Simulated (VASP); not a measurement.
# MgZn2TeSe2 (P3m1) in VASP: notebook

Runs on MgZn2TeSe2. Level: PBE. Tasks: single point, relaxation of cell and atoms.

Everything below comes from runs of VASP 6.6.1. Logs are shortened: lines on timing, memory, paths and dates and some standing lists are left out, and cuts for length are marked.

**1. The cell of the first run**

Symmetry: P3m1, No. 156, trigonal system. Conventional cell: a = 4.265 Å, b = 4.265 Å, c = 10.334 Å, α = 90.00°, β = 90.00°, γ = 120.00°. Mg (site symmetry 3m) has 1 Se at 2.58 Å and 3 Te at 2.72 Å within 3.4 Å. Within 3.4 Å of Zn (site symmetry 3m) lie 3 Se at 2.57 Å and 1 Te at 2.65 Å. Within 3.2 Å of Zn (site symmetry 3m) lie 4 Se at 2.46 to 2.57 Å. Te (site symmetry 3m) has 1 Zn at 2.65 Å and 3 Mg at 2.72 Å within 3.5 Å. Within 3.2 Å of Se (site symmetry 3m) lie 4 Zn at 2.46 to 2.57 Å. Within 3.4 Å of Se (site symmetry 3m) lie 3 Zn at 2.57 Å and 1 Mg at 2.58 Å.

**2. Single point, PBE**

INCAR reads:

```
SYSTEM = MgZn2TeSe2
ALGO = Normal
EDIFF = 1E-6
ENCUT = 600
GGA = PE
GGA_COMPAT = .FALSE.
ISIF = 2
ISMEAR = 0
LASPH = .TRUE.
LCHARG = .FALSE.
LREAL = .FALSE.
LWAVE = .FALSE.
NBANDS = 31
NELM = 120
PREC = Accurate
SIGMA = 0.15
```

KPOINTS reads:

```
k-points
0
G
  3 3 2
  0 0 0
```

POSCAR reads:

```
MgZn2TeSe2
1.0
    4.2646860877      0.0000000000      0.0000000000
   -2.1323430439      3.6933264911      0.0000000000
    0.0000000000      0.0000000000     10.3337675571
Mg Zn Te Se
1 2 1 2
Direct
    0.0000000000      0.0000000000      0.0166540269
    0.6666666667      0.3333333333      0.6478764367
    0.3333333333      0.6666666667      0.3384735524
    0.6666666667      0.3333333333      0.9041573040
    0.3333333333      0.6666666667      0.5765616243
    0.0000000000      0.0000000000      0.2662770558
```

Potentials or basis: VASP PAW PBE potentials, release 64 (Mg, Zn, Te, Se).

Started as:

```console
$ cat potpaw_PBE.64/Mg/POTCAR potpaw_PBE.64/Zn/POTCAR potpaw_PBE.64/Te/POTCAR potpaw_PBE.64/Se/POTCAR > POTCAR
$ mpirun -np 1 vasp_std > vasp.out
```

OUTCAR:

```text
SYSTEM = MgZn2TeSe2
   EDIFF = 1E-6
   ENCUT = 600
   GGA = PE
   ISIF = 2
   ISMEAR = 0
   LASPH = .TRUE.
   LREAL = .FALSE.
   NELM = 120
   PREC = Accurate

 ion  position               nearest neighbor table
   1  0.000  0.000  0.017-   6 2.58   4 2.72   4 2.72   4 2.72
   2  0.667  0.333  0.648-   5 2.57   5 2.57   5 2.57   4 2.65
   3  0.333  0.667  0.338-   5 2.46   6 2.57   6 2.57   6 2.57
   4  0.667  0.333  0.904-   2 2.65   1 2.72   1 2.72   1 2.72
   5  0.333  0.667  0.577-   3 2.46   2 2.57   2 2.57   2 2.57
   6  0.000  0.000  0.266-   3 2.57   3 2.57   3 2.57   1 2.58

  LATTYP: Found a hexagonal cell.
 ALAT       =     4.2646860877
 C/A-ratio  =     2.4231015706

  Lattice vectors:

 A1 = (   4.2646860877,   0.0000000000,   0.0000000000)
 A2 = (  -2.1323430439,   3.6933264911,   0.0000000000)
 A3 = (   0.0000000000,   0.0000000000,  10.3337675571)

Analysis of symmetry for initial positions (statically):
=====================================================================
 Subroutine PRICEL returns:
 Original cell was already a primitive cell.

 Routine SETGRP: Setting up the symmetry group for a
 hexagonal supercell.

 Subroutine GETGRP returns: Found  6 space group operations
 (whereof  6 operations were pure point group operations)
 out of a pool of 24 trial point group operations.

The static configuration has the point symmetry C_3v.

Analysis of symmetry for dynamics (positions and initial velocities):
=====================================================================
 Subroutine PRICEL returns:
 Original cell was already a primitive cell.

 Routine SETGRP: Setting up the symmetry group for a
 hexagonal supercell.

 Subroutine GETGRP returns: Found  6 space group operations
 (whereof  6 operations were pure point group operations)
 out of a pool of 24 trial point group operations.

The dynamic configuration has the point symmetry C_3v.

 Subroutine INISYM returns: Found  6 space group operations
 (whereof  6 operations are pure point group operations),
 and found     1 'primitive' translations

----------------------------------------------------------------------------------------

                                     Primitive cell

  volume of cell :     162.7659
[... 77 lines left out ...]
   NELM   =    120;   NELMIN=  2; NELMDL= -5     # of ELM steps
   EDIFF  = 0.1E-05   stopping-criterion for ELM
   LREAL  =      F    real-space projection
   EDIFFG = 0.1E-04   stopping-criterion for IOM
   NSW    =      0    number of steps for IOM
   IBRION =     -1    ionic relax: 0-MD 1-quasi-New 2-CG
   NFREE  =      0    steps in history (QN), initial steepest desc. (CG)
   ISIF   =      2    stress and relaxation
   ISYM   =      2    0-nonsym 1-usesym 2-fastsym
   POTIM  = 0.5000    time-step for ionic-motion
   TEBEG  =    0.0;   TEEND  =   0.0 temperature during run
   PSTRESS=    0.0 pullay stress
   NELECT =      44.0000    total number of electrons
   NUPDOWN=      -1.0000    fix difference up-down
   EMIN   =  10.00;   EMAX   =-10.00  energy-range for DOS
   EFERMI =   0.00;   METHOD = LEGACY
   ISMEAR =     0;   SIGMA  =   0.15  broadening in eV -4-tet -1-fermi 0-gaus
   EFERMI_NEDOS =   21; number of points for ismear=-14 and -15
   IALGO  =     38    algorithm
   IMIX   =      4    mixing-type and parameters
     AMIX     =   0.40;   BMIX     =  1.00
     AMIX_MAG =   1.60;   BMIX_MAG =  1.00
  volume/ion in A,a.u.               =      27.13       183.07
  Fermi-wavevector in a.u.,A,eV,Ry     =   1.058533  2.000338 15.245233  1.120493
  Thomas-Fermi vector in A             =   2.193846
   LORBIT       =      0    0 simple, 1 ext, 2 COOP (PROOUT), +10 PAW based schemes
   GGA     = PE    functional components
   LHFCALC =     F    Hartree Fock is set to
   AEXX    =    0.0000 exact exchange contribution
   IVDW    =     0    specifies the selected vdW correction
   LEPSILON=     F    determine dielectric tensor
   LRPA    =     F    only Hartree local field effects (RPA)
 non-spin polarized calculation
 Gauss-broadening in eV      SIGMA  =   0.15
  energy-cutoff  :      600.00
  volume of cell :      162.77
 maximum number of plane-waves:      5495
 NGX is ok and might be reduce to    36

 number of electron      44.0000000 magnetization

 Free energy of the ion-electron system (eV)
  ---------------------------------------------------
  ext. energy  EPLUGINS =         0.00000000
  ---------------------------------------------------
  free energy    TOTEN  =       -17.84978781 eV

  energy without entropy =      -17.84922951  energy(sigma->0) =      -17.84950866

 E-fermi :   2.1548     XC(G=0):  -8.5855

 val. band max:        1.8618428227   @ k =   0.0000   0.0000   0.0000
 cond. band min:       2.4100534792   @ k =   0.0000   0.0000   0.0000
 fundamental gap:      0.5482106565
 Fermi energy:         2.1548482809

 k-point     1 :       0.0000    0.0000    0.0000
  band No.  band energies     occupation
      1     -11.0107      2.00000
      2     -10.5892      2.00000
      3      -8.7007      2.00000
      4      -4.8422      2.00000
      5      -4.8422      2.00000
      6      -4.8117      2.00000
[... 193 lines left out ...]
     30       7.8051      0.00000
     31       9.2175      0.00000

------------------------ aborting loop because EDIFF is reached ----------------------------------------

  FORCE on cell =-STRESS in cart. coord.  units (eV):
  Direction    XX          YY          ZZ          XY          YZ          ZX
  --------------------------------------------------------------------------------------
  -------------------------------------------------------------------------------------
  Total        0.0820811      0.0820811      0.0817161     -0.0000000     -0.0000000     -0.0000000
  in kB        0.8079607      0.8079607      0.8043683     -0.0000000     -0.0000000     -0.0000000
  external PRESSURE =       0.8067632 kB  Pullay stress =       0.0000000 kB

 VOLUME and BASIS-vectors are now :
 -----------------------------------------------------------------------------
  energy-cutoff  :      600.00
  volume of cell :      162.77
      direct lattice vectors                 reciprocal lattice vectors
     4.264686088  0.000000000  0.000000000     0.234483847  0.135379312  0.000000000
    -2.132343044  3.693326491  0.000000000     0.000000000  0.270758624  0.000000000
     0.000000000  0.000000000 10.333767557     0.000000000  0.000000000  0.096770127

 POSITION                                       TOTAL-FORCE (eV/Angst)
 -----------------------------------------------------------------------------------
      0.00000      0.00000      0.17210         0.000000     -0.000000      0.012599
      2.13234      1.23111      6.69500        -0.000000      0.000000      0.005908
     -0.00000      2.46222      3.49771         0.000000      0.000000     -0.022245
      2.13234      1.23111      9.34335         0.000000     -0.000000     -0.004775
     -0.00000      2.46222      5.95805        -0.000000     -0.000000      0.020464
      0.00000      0.00000      2.75165        -0.000000     -0.000000     -0.011951
 -----------------------------------------------------------------------------------
    total drift:                               -0.000001      0.000000      0.001365

  FREE ENERGIE OF THE ION-ELECTRON SYSTEM (eV)
  ---------------------------------------------------
  free  energy   TOTEN  =       -17.8497878115 eV

  energy  without entropy=      -17.8492295070  energy(sigma->0) =      -17.84950866
```

OSZICAR:

```text
N       E                     dE             d eps       ncg     rms          rms(c)
DAV:   1     0.298057453815E+03    0.29806E+03   -0.20220E+04   372   0.155E+03
DAV:   2     0.151447479406E+02   -0.28291E+03   -0.26881E+03   394   0.332E+02
DAV:   3    -0.177858652839E+02   -0.32931E+02   -0.32371E+02   458   0.110E+02
DAV:   4    -0.187823683265E+02   -0.99650E+00   -0.99505E+00   421   0.186E+01
DAV:   5    -0.187968253978E+02   -0.14457E-01   -0.14456E-01   530   0.214E+00    0.644E+00
DAV:   6    -0.179046515844E+02    0.89217E+00   -0.18005E+00   531   0.277E+01    0.495E+00
DAV:   7    -0.178450588283E+02    0.59593E-01   -0.10645E+00   456   0.536E+00    0.205E+00
DAV:   8    -0.178472764412E+02   -0.22176E-02   -0.42110E-02   472   0.181E+00    0.718E-01
DAV:   9    -0.178493402390E+02   -0.20638E-02   -0.13183E-02   505   0.127E+00    0.236E-01
DAV:  10    -0.178495737674E+02   -0.23353E-03   -0.23171E-03   444   0.573E-01    0.154E-01
DAV:  11    -0.178498170388E+02   -0.24327E-03   -0.86421E-04   428   0.253E-01    0.695E-02
DAV:  12    -0.178497635094E+02    0.53529E-04   -0.17794E-04   457   0.145E-01    0.235E-02
DAV:  13    -0.178497828296E+02   -0.19320E-04   -0.49294E-05   442   0.105E-01    0.103E-02
DAV:  14    -0.178497873840E+02   -0.45544E-05   -0.14769E-05   443   0.398E-02    0.455E-03
DAV:  15    -0.178497878115E+02   -0.42744E-06   -0.15890E-06   341   0.901E-03
   1 F= -.17849788E+02 E0= -.17849509E+02  d E =-.558305E-03
```

stdout:

```text
POSCAR found type information on POSCAR MgZnTeSe
 POSCAR found :  4 types and       6 ions
 scaLAPACK will be used
 LDA part: xc-table for (Slater+PW92), standard interpolation
 POSCAR, INCAR and KPOINTS ok, starting setup
 FFT: planning ... GRIDC
 FFT: planning ... GRID_SOFT
 FFT: planning ... GRID
 WAVECAR not read
 entering main loop
```

It took 48 s on 1 thread of Intel Xeon 8481C, shared host; peak memory 0.34 GiB.

What came out:

```yaml
Free_energy: -17.8498 eV
Pressure: 0.1 GPa
Largest_force: 0.022 eV/Å
Band_gap_on_the_k_mesh: 0.55 eV
```

Forces on the atoms (eV/Å):
```
Mg   0.000  0.000  0.013
Zn   0.000  0.000  0.006
Zn   0.000  0.000 -0.022
Te   0.000  0.000 -0.005
Se   0.000  0.000  0.020
Se   0.000  0.000 -0.012
```

Caveat: the k points lie up to 0.57 Å⁻¹ apart; semilocal functionals underestimate gaps, and a narrow one can read as zero; spin-orbit coupling is left out, which moves the levels of the heavy elements.

[end of part 1 of 2]

The gap in the log of VASP goes by the Fermi energy; the results here count the filled bands.